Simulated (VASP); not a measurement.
Write the native input for VASP 6.6.1 that does the following.

```
Task                    : single point
Functional              : PBE
Potentials or basis     : VASP PAW PBE potentials, release 64 (K_sv)
Cutoff                  : 520 eV
k mesh                  : 9 × 9 × 9
Occupations             : fermi-dirac, width 0.0685 eV
Spin                    : no spin polarisation
Dipole correction       : no
k mesh for the DOS      : 14 × 14 × 14
Occupations for the DOS : tetrahedron
Further INCAR settings  : ALGO = Normal; EDIFF = 1e-06; NBANDS = 10
```

K:

```
K
1.0
    -2.54462    2.54462    2.54462
     2.54462   -2.54462    2.54462
     2.54462    2.54462   -2.54462
K
1
Direct
  0.00000 0.00000 0.00000
```

These files were run (other wordings do the same):

POSCAR

```
K
1.0
   -2.5446220000      2.5446220000      2.5446220000
    2.5446220000     -2.5446220000      2.5446220000
    2.5446220000      2.5446220000     -2.5446220000
K
1
Direct
    0.0000000000      0.0000000000      0.0000000000
```

INCAR.step1

```
SYSTEM = K
PREC = Accurate ; ENCUT = 520
EDIFF = 1E-6 ; ISMEAR = -1
SIGMA = 0.0685 ; LREAL = .False.
LASPH = .True. ; NELM = 100
ALGO = Normal ; ISIF = 2
LWAVE = .False. ; LCHARG = .True.
GGA = PE ; NBANDS = 10
```

KPOINTS.step1

```
Automatic mesh
0
Gamma
  9 9 9
  0 0 0
```

INCAR.step2

```
SYSTEM = K
PREC = Accurate ; ENCUT = 520
EDIFF = 1E-6 ; ISMEAR = -5
SIGMA = 0.0685 ; LREAL = .False.
LASPH = .True. ; NELM = 100
ALGO = Normal ; ISIF = 2
LWAVE = .False. ; LCHARG = .False.
GGA = PE ; LORBIT = 10
NBANDS = 10 ; NEDOS = 2001
ICHARG = 11
```

KPOINTS.step2

```
Automatic mesh
0
Gamma
  14 14 14
  0 0 0
```

Potentials or basis: VASP PAW PBE potentials, release 64 (K_sv).

Launch:

```sh
$ cat potpaw_PBE.64/K_sv/POTCAR > POTCAR
$ cp INCAR.step1 INCAR
$ cp KPOINTS.step1 KPOINTS
$ mpirun -np 1 vasp_std > vasp.out
$ cp INCAR.step2 INCAR
$ cp KPOINTS.step2 KPOINTS
$ mpirun -np 1 vasp_std > vasp.out
```

Results of the run:

The valence electrons inside the program's atomic spheres are K 7.54.

Run time: 55 s on 1 thread of Intel(R) Xeon(R) Platinum 8259CL CPU @ 2.50GHz (Skylake/Cascade Lake) (shared host), peak memory 0.23 GiB.
